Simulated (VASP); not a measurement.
# Al3Cu2 (P-3m1) in VASP: relaxation of cell and atoms with r2SCAN

Aim: the relaxation of cell and atoms of Al3Cu2 with r2SCAN.

Everything below comes from runs of VASP 6.6.1. Logs are shortened: lines on timing, memory, paths and dates and some standing lists are left out, and cuts for length are marked.

## 1. The cell of the first run

It takes space group P-3m1 (No. 164, trigonal). The conventional cell has a = 4.092 Å, b = 4.092 Å, c = 4.993 Å, α = 90.00°, β = 90.00°, γ = 120.00°. Within 3.3 Å of Al (site symmetry -3m) lie 6 Cu at 2.49 Å and 6 Al at 2.94 Å. Al (site symmetry 3m) has 5 Cu at 2.44 to 2.55 Å and 6 Al at 2.80 to 2.94 Å within 3.2 Å. Within 3.2 Å of Cu (site symmetry 3m) lie 8 Al at 2.44 to 2.55 Å and 3 Cu at 2.85 Å.

## 2. Relaxation of cell and atoms, r2SCAN

File POSCAR:

```
Al3Cu2
1.0
    4.0919516368      0.0000000000      0.0000000000
   -2.0459758184      3.5437340685      0.0000000000
    0.0000000000      0.0000000000      4.9927787000
Al Cu
3 2
Direct
    0.0000000000      0.0000000000      0.0000000000
    0.3333333300      0.6666666700      0.3499253500
    0.6666666700      0.3333333300      0.6500746500
    0.3333333300      0.6666666700      0.8395121300
    0.6666666700      0.3333333300      0.1604878700
```

File INCAR.step1:

```
SYSTEM = Al3Cu2
PREC     = Accurate       ! precision mode
ENCUT    = 600            ! plane-wave cutoff, eV
ISMEAR   = 0              ! smearing method
SIGMA    = 0.1            ! smearing width, eV
LREAL    = .FALSE.        ! projectors in reciprocal space
LASPH    = .TRUE.         ! aspherical terms in the spheres
NELM     = 80             ! most SCF steps
GGA      = PE             ! functional
ALGO     = Normal         ! electronic algorithm
EDIFF    = 1E-4           ! SCF threshold, eV
LWAVE    = .TRUE.         ! write WAVECAR
LCHARG   = .FALSE.        ! write CHGCAR
KPAR     = 4
```

File INCAR.step2:

```
SYSTEM = Al3Cu2
PREC     = Accurate       ! precision mode
ENCUT    = 600            ! plane-wave cutoff, eV
EDIFF    = 1E-6           ! SCF threshold, eV
ISMEAR   = 0              ! smearing method
SIGMA    = 0.1            ! smearing width, eV
LREAL    = .FALSE.        ! projectors in reciprocal space
LASPH    = .TRUE.         ! aspherical terms in the spheres
NELM     = 80             ! most SCF steps
ALGO     = Normal         ! electronic algorithm
ISIF     = 3              ! what is computed and relaxed
LWAVE    = .FALSE.        ! write WAVECAR
LCHARG   = .FALSE.        ! write CHGCAR
METAGGA  = R2SCAN         ! meta-GGA
LMIXTAU  = .TRUE.       
IBRION   = 2              ! ionic algorithm
NSW      = 100            ! ionic steps
EDIFFG   = -0.01          ! ionic threshold
ISTART   = 1            
KPAR     = 4
```

File KPOINTS:

```
Automatic mesh
0
G
  12 12 8
  0 0 0
```

Potentials or basis: VASP PAW PBE potentials, release 64 (Al, Cu).

On the command line:

```
$ cat potpaw_PBE.64/Al/POTCAR potpaw_PBE.64/Cu/POTCAR > POTCAR
$ cp INCAR.step1 INCAR
$ mpirun -np 4 vasp_std > vasp.out
$ cp INCAR.step2 INCAR
$ mpirun -np 4 vasp_std > vasp.out
```

OUTCAR:

```text
SYSTEM = Al3Cu2
   PREC = Accurate
   ENCUT = 600
   EDIFF = 1E-6
   ISMEAR = 0
   LREAL = .FALSE.
   LASPH = .TRUE.
   NELM = 80
   ISIF = 3
   METAGGA = R2SCAN
   IBRION = 2
   NSW = 100
   EDIFFG = -0.01
   ISTART = 1

 ion  position               nearest neighbor table
   1  0.000  0.000  0.000-   4 2.49   5 2.49   4 2.49   5 2.49   5 2.49   4 2.49   2 2.94   3 2.94
                             2 2.94   3 2.94   2 2.94   3 2.94
   2  0.333  0.667  0.350-   4 2.44   5 2.54   5 2.54   5 2.54   4 2.55   3 2.80   3 2.80   3 2.80
                             1 2.94   1 2.94   1 2.94
   3  0.667  0.333  0.650-   5 2.44   4 2.54   4 2.54   4 2.54   5 2.55   2 2.80   2 2.80   2 2.80
                             1 2.94   1 2.94   1 2.94
   4  0.333  0.667  0.840-   2 2.44   1 2.49   1 2.49   1 2.49   3 2.54   3 2.54   3 2.54   2 2.55

   5  0.667  0.333  0.160-   3 2.44   1 2.49   1 2.49   1 2.49   2 2.54   2 2.54   2 2.54   3 2.55

  LATTYP: Found a hexagonal cell.
 ALAT       =     4.0919516368
 C/A-ratio  =     1.2201460680

  Lattice vectors:

 A1 = (   4.0919516368,   0.0000000000,   0.0000000000)
 A2 = (  -2.0459758184,   3.5437340685,   0.0000000000)
 A3 = (   0.0000000000,   0.0000000000,   4.9927787000)

Analysis of symmetry for initial positions (statically):
=====================================================================
 Subroutine PRICEL returns:
 Original cell was already a primitive cell.

 Routine SETGRP: Setting up the symmetry group for a
 hexagonal supercell.

 Subroutine GETGRP returns: Found 12 space group operations
 (whereof 12 operations were pure point group operations)
 out of a pool of 24 trial point group operations.

The static configuration has the point symmetry D_3d.

Analysis of symmetry for dynamics (positions and initial velocities):
=====================================================================
 Subroutine PRICEL returns:
 Original cell was already a primitive cell.

 Routine SETGRP: Setting up the symmetry group for a
 hexagonal supercell.

 Subroutine GETGRP returns: Found 12 space group operations
 (whereof 12 operations were pure point group operations)
 out of a pool of 24 trial point group operations.

The dynamic configuration has the point symmetry D_3d.

 Subroutine INISYM returns: Found 12 space group operations
 (whereof 12 operations are pure point group operations),
 and found     1 'primitive' translations

----------------------------------------------------------------------------------------

                                     Primitive cell

  volume of cell :      72.3992

  direct lattice vectors                    reciprocal lattice vectors
     4.091951637  0.000000000  0.000000000     0.244382165  0.141094109  0.000000000
    -2.045975818  3.543734069  0.000000000     0.000000000  0.282188217  0.000000000
     0.000000000  0.000000000  4.992778700     0.000000000  0.000000000  0.200289270

  length of vectors
     4.091951637  4.091951637  4.992778700     0.282188217  0.282188217  0.200289270

  position of ions in fractional coordinates (direct lattice)
     0.000000000  0.000000000  0.000000000
     0.333333330  0.666666670  0.349925350
     0.666666670  0.333333330  0.650074650
     0.333333330  0.666666670  0.839512130
     0.666666670  0.333333330  0.160487870

  ion indices of the primitive-cell ions
   primitive index   ion index
                 1           1
                 2           2
                 3           3
                 4           4
                 5           5

----------------------------------------------------------------------------------------

 KPOINTS: Automatic mesh

Automatic generation of k-mesh.
 Grid dimensions read from file:
 generate k-points for:   12   12    8

 Generating k-lattice:

  Cartesian coordinates                     Fractional coordinates (reciprocal lattice)
     0.020365180  0.011757842  0.000000000     0.083333333  0.000000000  0.000000000
     0.000000000  0.023515685  0.000000000     0.000000000  0.083333333  0.000000000
     0.000000000  0.000000000  0.025036159     0.000000000  0.000000000  0.125000000

  Length of vectors
     0.023515685  0.023515685  0.025036159

  Shift w.r.t. Gamma in fractional coordinates (k-lattice)
     0.000000000  0.000000000  0.000000000

 Subroutine IBZKPT returns following result:
 ===========================================

 Found    131 irreducible k-points:

 Following reciprocal coordinates:
            Coordinates               Weight
  0.000000  0.000000  0.000000      1.000000
  0.083333  0.000000  0.000000      6.000000
  0.166667  0.000000  0.000000      6.000000
  0.250000  0.000000  0.000000      6.000000
  0.333333  0.000000  0.000000      6.000000
  0.416667  0.000000  0.000000      6.000000
[... 16 lines left out ...]
  0.166667  0.000000  0.125000      6.000000
  0.000000  0.166667  0.125000      6.000000
 [... further k-points ...]
   k-points           NKPTS =    131   k-points in BZ     NKDIM =    131   number of bands    NBANDS=     19
   number of dos      NEDOS =    301   number of ions     NIONS =      5
   total plane-waves  NPLWV =  51840
   dimension x,y,z NGX =    36 NGY =   36 NGZ =   40
   dimension x,y,z NGXF=    72 NGYF=   72 NGZF=   80
   ions per type =               3   2
   NGX,Y,Z   is equivalent  to a cutoff of  14.63, 14.63, 13.32 a.u.
   NGXF,Y,Z  is equivalent  to a cutoff of  29.25, 29.25, 26.64 a.u.
 SYSTEM =  Al3Cu2
   PREC   = accura    normal or accurate (medium, high low for compatibility)
   ISTART =      1    job   : 0-new  1-cont  2-samecut
   ICHARG =      0    charge: 1-file 2-atom 10-const
   ISPIN  =      1    spin polarized calculation?
   LNONCOLLINEAR =      F non collinear calculations
   LSORBIT =      F    spin-orbit coupling
   LASPH  =      T    aspherical Exc in radial PAW
   ENCUT  =  600.0 eV  44.10 Ry    6.64 a.u.   8.17  8.17  9.97*2*pi/ulx,y,z
   NELM   =     80;   NELMIN=  2; NELMDL=  0     # of ELM steps
   EDIFF  = 0.1E-05   stopping-criterion for ELM
   LREAL  =      F    real-space projection
   EDIFFG = -.1E-01   stopping-criterion for IOM
   NSW    =    100    number of steps for IOM
   IBRION =      2    ionic relax: 0-MD 1-quasi-New 2-CG
   NFREE  =      1    steps in history (QN), initial steepest desc. (CG)
   ISIF   =      3    stress and relaxation
   ISYM   =      2    0-nonsym 1-usesym 2-fastsym
   POTIM  = 0.5000    time-step for ionic-motion
   TEBEG  =    0.0;   TEEND  =   0.0 temperature during run
   PSTRESS=    0.0 pullay stress
   NELECT =      31.0000    total number of electrons
   NUPDOWN=      -1.0000    fix difference up-down
   EMIN   =  10.00;   EMAX   =-10.00  energy-range for DOS
   EFERMI =   0.00;   METHOD = LEGACY
   ISMEAR =     0;   SIGMA  =   0.10  broadening in eV -4-tet -1-fermi 0-gaus
   EFERMI_NEDOS =   21; number of points for ismear=-14 and -15
   IALGO  =     38    algorithm
   IMIX   =      4    mixing-type and parameters
     AMIX     =   0.40;   BMIX     =  1.00
     AMIX_MAG =   1.60;   BMIX_MAG =  1.00
  volume/ion in A,a.u.               =      14.48        97.71
  Fermi-wavevector in a.u.,A,eV,Ry     =   1.233912  2.331755 20.715388  1.522538
  Thomas-Fermi vector in A             =   2.368623
   LORBIT       =      0    0 simple, 1 ext, 2 COOP (PROOUT), +10 PAW based schemes
   METAGGA = R2SCAN    functional components
   LHFCALC =     F    Hartree Fock is set to
   AEXX    =    0.0000 exact exchange contribution
   IVDW    =     0    specifies the selected vdW correction
   LEPSILON=     F    determine dielectric tensor
   LRPA    =     F    only Hartree local field effects (RPA)
 conjugate gradient relaxation of ions
 non-spin polarized calculation
 Gauss-broadening in eV      SIGMA  =   0.10
  energy-cutoff  :      600.00
  volume of cell :       72.40
 maximum number of plane-waves:      2444
 NGX is ok and might be reduce to    36

--------------------------------------- Ionic step        1  -------------------------------------------

 number of electron      31.0000020 magnetization

 Free energy of the ion-electron system (eV)
  ---------------------------------------------------
  ext. energy  EPLUGINS =         0.00000000
  ---------------------------------------------------
  free energy    TOTEN  =       -42.81807434 eV

  energy without entropy =      -42.81214012  energy(sigma->0) =      -42.81510723

------------------------ aborting loop because EDIFF is reached ----------------------------------------

  FORCE on cell =-STRESS in cart. coord.  units (eV):
  Direction    XX          YY          ZZ          XY          YZ          ZX
  --------------------------------------------------------------------------------------
  -------------------------------------------------------------------------------------
  Total        0.2823568      0.2823568      0.0052465      0.0000000     -0.0000000      0.0000000
  in kB        6.2484867      6.2484867      0.1161031      0.0000000     -0.0000000      0.0000000
  external PRESSURE =       4.2043588 kB  Pullay stress =       0.0000000 kB
[... 297 lines left out ...]
  energy  without entropy=      -42.8127062889  energy(sigma->0) =      -42.81569523

--------------------------------------- Ionic step        9  -------------------------------------------

 number of electron      31.0000017 magnetization

 Free energy of the ion-electron system (eV)
  ---------------------------------------------------
  ext. energy  EPLUGINS =         0.00000000
  ---------------------------------------------------
  free energy    TOTEN  =       -42.81870055 eV

  energy without entropy =      -42.81272752  energy(sigma->0) =      -42.81571404

 E-fermi :   8.3170     XC(G=0): -11.7490

 val. band max:        8.3155381955   @ k =   0.3333   0.1667   0.1250
 cond. band min:       8.3187871697   @ k =   0.3333   0.0833   0.0000
 fundamental gap:      0.0032489741
 Fermi energy:         8.3169803672

 k-point     1 :       0.0000    0.0000    0.0000
  band No.  band energies     occupation
      1      -3.5288      2.00000
      2       1.5987      2.00000
      3       2.1677      2.00000
      4       2.7583      2.00000
      5       2.7584      2.00000
      6       3.1221      2.00000
[... 11 lines left out ...]
     18      11.1784      0.00000
     19      11.6731      0.00000
[... 489 lines left out ...]
      3       2.2926      2.00000
      4       2.7997      2.00000
      5       2.8458      2.00000
      6       3.0477      2.00000
[... 11 lines left out ...]
     18      11.4191      0.00000
     19      11.9949      0.00000

 [... further k-points ...]

------------------------ aborting loop because EDIFF is reached ----------------------------------------

  FORCE on cell =-STRESS in cart. coord.  units (eV):
  Direction    XX          YY          ZZ          XY          YZ          ZX
  --------------------------------------------------------------------------------------
  -------------------------------------------------------------------------------------
  Total       -0.0175510     -0.0175510     -0.0077186      0.0000000      0.0000000      0.0000000
  in kB       -0.3870532     -0.3870532     -0.1702182      0.0000000      0.0000000      0.0000000
  external PRESSURE =      -0.3147749 kB  Pullay stress =       0.0000000 kB
[... 20 lines left out ...]
  FREE ENERGIE OF THE ION-ELECTRON SYSTEM (eV)
  ---------------------------------------------------
  free  energy   TOTEN  =       -42.8187005527 eV

  energy  without entropy=      -42.8127275176  energy(sigma->0) =      -42.81571404

 reached required accuracy - stopping structural energy minimisation
```

Wall time 32 min (4 MPI ranks of Oxide Virtual Turin-like, shared host); peak memory 0.38 GiB.

What came out:

| Item | Value |
| --- | --- |
| Free energy | -42.8187 eV |
| Relaxed volume | 14.53 Å³/atom |
| Relaxed cell | a = 4.101 Å, b = 4.101 Å, c = 4.989 Å, α = 90.00°, β = 90.00°, γ = 120.00° |
| Space group after relaxing (to 0.1 Å) | P-3m1 (No. 164) |
| Energy gained by relaxing | 0.1 meV/atom |
| Ionic steps | 9 |
| Pressure after relaxing | 0.0 GPa |
| Largest force after relaxing | 0.008 eV/Å |
| Band gap on the k mesh | zero (an odd number of electrons rules out a gap without spin polarisation) |

Forces in eV/Å, atoms in the order of the input:
```
Al   0.000  0.000  0.000
Al   0.000  0.000  0.005
Al   0.000  0.000 -0.005
Cu   0.000  0.000  0.008
Cu   0.000  0.000 -0.008
```

Step by step:
| step | energy change (eV) | largest force (eV/Å) | pressure (GPa) | volume (Å³) |
| --- | --- | --- | --- | --- |
| 1 | 0.0000 | 0.0155 | 0.42 | 72.40 |
| 2 | -0.0005 | 0.0177 | -0.21 | 72.80 |
| 3 | -0.0006 | 0.0153 | -0.02 | 72.69 |
| 4 | -0.0006 | 0.0160 | -0.10 | 72.71 |
| 5 | -0.0006 | 0.0164 | -0.13 | 72.70 |
| 6 | -0.0006 | 0.0162 | -0.10 | 72.70 |
| 7 | -0.0006 | 0.0114 | 0.01 | 72.66 |
| 8 | -0.0006 | 0.0124 | 0.00 | 72.66 |
| 9 | -0.0006 | 0.0081 | -0.03 | 72.65 |

Final structure:
```
Al Cu
1.0
     4.10066    0.00000    0.00000
    -2.05033    3.55128    0.00000
     0.00000    0.00000    4.98888
Al Cu
3 2
Direct
  0.00000 0.00000 0.00000
  0.33333 0.66667 0.35006
  0.66667 0.33333 0.64994
  0.33333 0.66667 0.83992
  0.66667 0.33333 0.16008
```

Levels at points of the mesh, in eV from the Fermi level:
| k point | band 13 | band 14 | band 15 | band 16 | band 17 | band 18 |
| --- | --- | --- | --- | --- | --- | --- |
| (0.00, 0.00, 0.00) | -3.79 | -0.24 | -0.24 | 1.37 | 1.37 | 2.86 |
| (0.50, 0.00, 0.00) | -3.27 | -3.19 | -2.72 | -0.78 | 0.05 | 0.52 |
| (0.00, 0.00, 0.50) | 1.22 | 1.22 | 1.34 | 1.34 | 1.86 | 2.51 |
| (0.50, 0.00, 0.50) | -4.29 | -3.67 | -1.91 | -0.21 | 0.89 | 1.09 |

Caveat: the PAW data sets were made with another functional, which shifts forces and pressure a little.
